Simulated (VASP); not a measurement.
Crystal: CrRu3.

```
Ru Cr
1.0
     3.81117    0.00000    0.00000
     0.00000    3.81117    0.00000
     0.00000    0.00000    3.81117
Ru Cr
3 1
Direct
  0.00000 0.50000 0.50000
  0.50000 0.00000 0.50000
  0.50000 0.50000 0.00000
  0.00000 0.00000 0.00000
```

Base run:

* Program: VASP 6.6.1
* Functional: PBE
* Potentials or basis: VASP PAW PBE potentials, release 64 (Ru_pv, Cr_pv)
* Cutoff: 500 eV
* k mesh: 5 × 5 × 5
* Occupations: fermi-dirac, width 0.1 eV
* Spin: no spin polarisation

Its results: band gap on the k mesh zero (bands 27 and 28 overlap by 2.56 eV); pressure -8.9 GPa.

**Question.** The run is repeated on the same cell with these changes: occupations from fermi-dirac, width 0.1 eV to fermi-dirac, width 0.15 eV. What comes out?

**Answer.** Band gap on the k mesh zero (bands 27 and 28 overlap by 2.56 eV); pressure -8.5 GPa.

Caveats: the cell stands under tension; the run has no spin polarisation.

Of two timed runs behind this (PBE single point; inputs of 4 atoms), the shorter took 14 s of wall time and the longer 18 s, on one MPI rank of Intel Xeon Platinum 8559C (Emerald Rapids). Launch command: `mpirun -np 1 vasp_std > vasp.out`. The hosts were shared, so the times are rough.
